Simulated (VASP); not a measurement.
# Ge (R-3c) in VASP: single point with PBE

Aim: the single point of Ge with PBE.

Program: VASP 6.6.1. These are calculated values, not measurements. Logs are shortened: lines on timing, memory, paths and dates and some standing lists are left out, and cuts for length are marked.

### 1 The cell of the first run

Symmetry: R-3c, No. 167, trigonal system. Conventional cell: a = 6.090 Å, b = 6.090 Å, c = 15.625 Å, α = 90.00°, β = 90.00°, γ = 120.00°. Ge (site symmetry 32) has 3 Ge at 2.27 Å within 3.0 Å. Ge (site symmetry -3) has 6 Ge at 2.32 Å within 3.1 Å. Within 3.0 Å of Ge (site symmetry 2) lie 3 Ge at 2.27 to 2.32 Å.

The cell was generated, and may not be a known phase.

### 2 Single point, PBE

The input, INCAR:

```
  PREC = Accurate
  ENCUT = 500
  EDIFF = 1E-6
  ISMEAR = 0
  SIGMA = 0.1
  LREAL = False
  LASPH = True
  NELM = 120
  ALGO = Normal
  ISIF = 2
  LWAVE = False
  LCHARG = False
  GGA = PE
  NBANDS = 81
  GGA_COMPAT = False
```

The input, KPOINTS:

```
regular mesh
0
Gamma
  3 3 3
```

The input, POSCAR:

```
Ge
1.0
    3.0449927300      1.7580273700      5.2083397500
   -3.0449927300      1.7580273700      5.2083397500
    0.0000000000     -3.5160547500      5.2083397500
Ge
10
Direct
    0.7500000000      0.7500000000      0.7500000000
    0.2500000000      0.2500000000      0.2500000000
    0.0000000000      0.0000000000      0.0000000000
    0.5000000000      0.5000000000      0.5000000000
    0.1228158600      0.3771841400      0.7500000000
    0.7500000000      0.1228158600      0.3771841400
    0.3771841400      0.7500000000      0.1228158600
    0.2500000000      0.8771841400      0.6228158600
    0.8771841400      0.6228158600      0.2500000000
    0.6228158600      0.2500000000      0.8771841400
```

Potentials or basis: VASP PAW PBE potentials, release 64 (Ge_d).

Started as:

```sh
> cat potpaw_PBE.64/Ge_d/POTCAR > POTCAR
> mpirun -np 1 vasp_std > vasp.out
```

OUTCAR:

```text
PREC = Accurate
   ENCUT = 500
   EDIFF = 1E-6
   ISMEAR = 0
   LREAL = False
   LASPH = True
   NELM = 120
   ISIF = 2
   GGA = PE

 ion  position               nearest neighbor table
   1  0.750  0.750  0.750-   5 2.27   6 2.27   7 2.27
   2  0.250  0.250  0.250-   9 2.27   8 2.27  10 2.27
   3  0.000  0.000  0.000-   7 2.32  10 2.32   9 2.32   5 2.32   6 2.32   8 2.32
   4  0.500  0.500  0.500-   6 2.32   8 2.32   5 2.32   9 2.32   7 2.32  10 2.32
   5  0.123  0.377  0.750-   1 2.27   3 2.32   4 2.32
   6  0.750  0.123  0.377-   1 2.27   4 2.32   3 2.32
   7  0.377  0.750  0.123-   1 2.27   3 2.32   4 2.32
   8  0.250  0.877  0.623-   2 2.27   4 2.32   3 2.32
   9  0.877  0.623  0.250-   2 2.27   3 2.32   4 2.32
  10  0.623  0.250  0.877-   2 2.27   3 2.32   4 2.32

  LATTYP: Found a trigonal (rhomboedric) cell.
 ALAT       =     6.2840626915
 COS(alpha) =     0.5304071261

  Lattice vectors:

 A1 = (   3.0449927300,   1.7580273700,   5.2083397500)
 A2 = (  -3.0449927300,   1.7580273700,   5.2083397500)
 A3 = (   0.0000000000,  -3.5160547500,   5.2083397500)

Analysis of symmetry for initial positions (statically):
=====================================================================
 Subroutine PRICEL returns:
 Original cell was already a primitive cell.

 Routine SETGRP: Setting up the symmetry group for a
 trigonal (rhombohedral) supercell.

 Subroutine GETGRP returns: Found 12 space group operations
 (whereof  6 operations were pure point group operations)
 out of a pool of 12 trial point group operations.

The static configuration has the point symmetry S_6 .
 The point group associated with its full space group is D_3d.

Analysis of symmetry for dynamics (positions and initial velocities):
=====================================================================
 Subroutine PRICEL returns:
 Original cell was already a primitive cell.

 Routine SETGRP: Setting up the symmetry group for a
 trigonal (rhombohedral) supercell.

 Subroutine GETGRP returns: Found 12 space group operations
 (whereof  6 operations were pure point group operations)
 out of a pool of 12 trial point group operations.

The dynamic configuration has the point symmetry S_6 .
 The point group associated with its full space group is D_3d.

 Subroutine INISYM returns: Found 12 space group operations
 (whereof  6 operations are pure point group operations),
 and found     1 'primitive' translations

[... 98 lines left out ...]
   ISYM   =      2    0-nonsym 1-usesym 2-fastsym
   POTIM  = 0.5000    time-step for ionic-motion
   TEBEG  =    0.0;   TEEND  =   0.0 temperature during run
   PSTRESS=    0.0 pullay stress
   NELECT =     140.0000    total number of electrons
   NUPDOWN=      -1.0000    fix difference up-down
   EMIN   =  10.00;   EMAX   =-10.00  energy-range for DOS
   EFERMI =   0.00;   METHOD = LEGACY
   ISMEAR =     0;   SIGMA  =   0.10  broadening in eV -4-tet -1-fermi 0-gaus
   EFERMI_NEDOS =   21; number of points for ismear=-14 and -15
   IALGO  =     38    algorithm
   IMIX   =      4    mixing-type and parameters
     AMIX     =   0.40;   BMIX     =  1.00
     AMIX_MAG =   1.60;   BMIX_MAG =  1.00
  volume/ion in A,a.u.               =      16.73       112.89
  Fermi-wavevector in a.u.,A,eV,Ry     =   1.542754  2.915382 32.383091  2.380090
  Thomas-Fermi vector in A             =   2.648514
   LORBIT       =      0    0 simple, 1 ext, 2 COOP (PROOUT), +10 PAW based schemes
   GGA     = PE    functional components
   LHFCALC =     F    Hartree Fock is set to
   AEXX    =    0.0000 exact exchange contribution
   IVDW    =     0    specifies the selected vdW correction
   LEPSILON=     F    determine dielectric tensor
   LRPA    =     F    only Hartree local field effects (RPA)
 non-spin polarized calculation
 Gauss-broadening in eV      SIGMA  =   0.10
  energy-cutoff  :      500.00
  volume of cell :      167.29
 maximum number of plane-waves:      4261
 NGX is ok and might be reduce to    48

 number of electron     140.0000036 magnetization

 Free energy of the ion-electron system (eV)
  ---------------------------------------------------
  ext. energy  EPLUGINS =         0.00000000
  ---------------------------------------------------
  free energy    TOTEN  =       -35.67437683 eV

  energy without entropy =      -35.66847075  energy(sigma->0) =      -35.67142379

 E-fermi :   8.4053     XC(G=0): -11.7204

 val. band max:        8.3834344089   @ k =   0.0000   0.0000   0.0000
 cond. band min:       8.4765824546   @ k =   0.0000   0.0000   0.0000
 fundamental gap:      0.0931480457
 Fermi energy:         8.4052909955

 k-point     1 :       0.0000    0.0000    0.0000
  band No.  band energies     occupation
      1     -17.4051      2.00000
      2     -17.4051      2.00000
      3     -17.2963      2.00000
      4     -17.2963      2.00000
      5     -17.1794      2.00000
      6     -17.1288      2.00000
[... 493 lines left out ...]
     80      12.8296      0.00000
     81      13.1756      0.00000

------------------------ aborting loop because EDIFF is reached ----------------------------------------

  FORCE on cell =-STRESS in cart. coord.  units (eV):
  Direction    XX          YY          ZZ          XY          YZ          ZX
  --------------------------------------------------------------------------------------
  -------------------------------------------------------------------------------------
  Total       40.2860255     40.2860255     24.1154938      0.0000000     -0.0000000      0.0000000
  in kB      385.8358305    385.8358309    230.9640001      0.0000000     -0.0000001      0.0000000
  external PRESSURE =     334.2118872 kB  Pullay stress =       0.0000000 kB

 VOLUME and BASIS-vectors are now :
 -----------------------------------------------------------------------------
  energy-cutoff  :      500.00
  volume of cell :      167.29
      direct lattice vectors                 reciprocal lattice vectors
     3.044992730  1.758027370  5.208339750     0.164204005  0.094803226  0.063999921
    -3.044992730  1.758027370  5.208339750    -0.164204005  0.094803226  0.063999921
     0.000000000 -3.516054750  5.208339750     0.000000000 -0.189606452  0.063999921

 POSITION                                       TOTAL-FORCE (eV/Angst)
 -----------------------------------------------------------------------------------
      0.00000     -0.00000     11.71876         0.000000      0.000000      0.000000
      0.00000     -0.00000      3.90625         0.000000      0.000000      0.000000
      0.00000      0.00000      0.00000         0.000000      0.000000      0.000000
      0.00000     -0.00000      7.81251         0.000000      0.000000      0.000000
     -0.77455     -1.75803      6.51042         0.328078      0.000000     -0.000000
      1.90977      0.20823      6.51042        -0.164039      0.284124      0.000000
     -1.13522      1.54979      6.51042        -0.164039     -0.284124      0.000000
     -1.90977     -0.20823      9.11459         0.164039     -0.284124      0.000000
      0.77455      1.75803      9.11459        -0.328078      0.000000      0.000000
      1.13522     -1.54979      9.11459         0.164039      0.284124      0.000000
 -----------------------------------------------------------------------------------
    total drift:                               -0.000000      0.000000      0.000000

  FREE ENERGIE OF THE ION-ELECTRON SYSTEM (eV)
  ---------------------------------------------------
  free  energy   TOTEN  =       -35.6743768297 eV

  energy  without entropy=      -35.6684707480  energy(sigma->0) =      -35.67142379
```

OSZICAR:

```text
N       E                     dE             d eps       ncg     rms          rms(c)
DAV:   1     0.189983272585E+04    0.18998E+04   -0.57771E+04  1108   0.511E+03
DAV:   2     0.365422683936E+03   -0.15344E+04   -0.14972E+04   972   0.118E+03
DAV:   3     0.116770922447E+02   -0.35375E+03   -0.34338E+03   972   0.296E+02
DAV:   4    -0.339678402115E+02   -0.45645E+02   -0.42573E+02  1133   0.106E+02
DAV:   5    -0.362154743247E+02   -0.22476E+01   -0.22047E+01  1095   0.246E+01    0.821E+00
DAV:   6    -0.358494845261E+02    0.36599E+00   -0.74782E-01  1728   0.111E+01    0.457E+00
DAV:   7    -0.356646216501E+02    0.18486E+00   -0.37874E-01  1552   0.851E+00    0.466E-01
DAV:   8    -0.356711286807E+02   -0.65070E-02   -0.13250E-01  1320   0.101E+01    0.249E-01
DAV:   9    -0.356746489839E+02   -0.35203E-02   -0.40942E-02  1080   0.177E+00    0.187E-01
DAV:  10    -0.356743070120E+02    0.34197E-03   -0.24430E-03  1232   0.100E+00    0.875E-02
DAV:  11    -0.356744246363E+02   -0.11762E-03   -0.11117E-03  1192   0.469E-01    0.270E-02
DAV:  12    -0.356743880922E+02    0.36544E-04   -0.28595E-04  1104   0.196E-01    0.148E-02
DAV:  13    -0.356743728328E+02    0.15259E-04   -0.62475E-05  1320   0.222E-01    0.858E-03
DAV:  14    -0.356743762757E+02   -0.34429E-05   -0.21222E-05  1192   0.718E-02    0.276E-03
DAV:  15    -0.356743768297E+02   -0.55409E-06   -0.29490E-06   768   0.337E-02
   1 F= -.35674377E+02 E0= -.35671424E+02  d E =-.590608E-02
```

stdout:

```text
POSCAR found type information on POSCAR Ge
 POSCAR found :  1 types and      10 ions
 scaLAPACK will be used
 LDA part: xc-table for (Slater+PW92), standard interpolation
 POSCAR, INCAR and KPOINTS ok, starting setup
 FFT: planning ... GRIDC
 FFT: planning ... GRID_SOFT
 FFT: planning ... GRID
 WAVECAR not read
 entering main loop
```

It took 3.2 min on 1 thread of Intel Xeon 8481C, shared host; peak memory 0.33 GiB.

Results:

```
Free energy            : -35.6744 eV
Pressure               : 33.4 GPa
Largest force          : 0.328 eV/Å
Band gap on the k mesh : zero (bands 70 and 71 overlap by 1.81 eV)
```

Forces in eV/Å, atoms in the order of the input:
```
Ge   0.000  0.000  0.000
Ge   0.000  0.000  0.000
Ge   0.000  0.000  0.000
Ge   0.000  0.000  0.000
Ge   0.328  0.000  0.000
Ge  -0.164  0.284  0.000
Ge  -0.164 -0.284  0.000
Ge   0.164 -0.284  0.000
Ge  -0.328  0.000  0.000
Ge   0.164  0.284  0.000
```

Levels at points of the mesh, in eV from the Fermi level:
```csv
k point,band 66,band 67,band 68,band 69,band 70,band 71,band 72,band 73
"(0.00, 0.00, 0.00)",-1.66,-1.66,-0.02,0.07,1.15,1.15,1.62,1.62
```

Caveat: the k points lie up to 0.42 Å⁻¹ apart, too coarse for converged energies and pressures of a metal.

The gap in the log of VASP goes by the Fermi energy; the results here count the filled bands.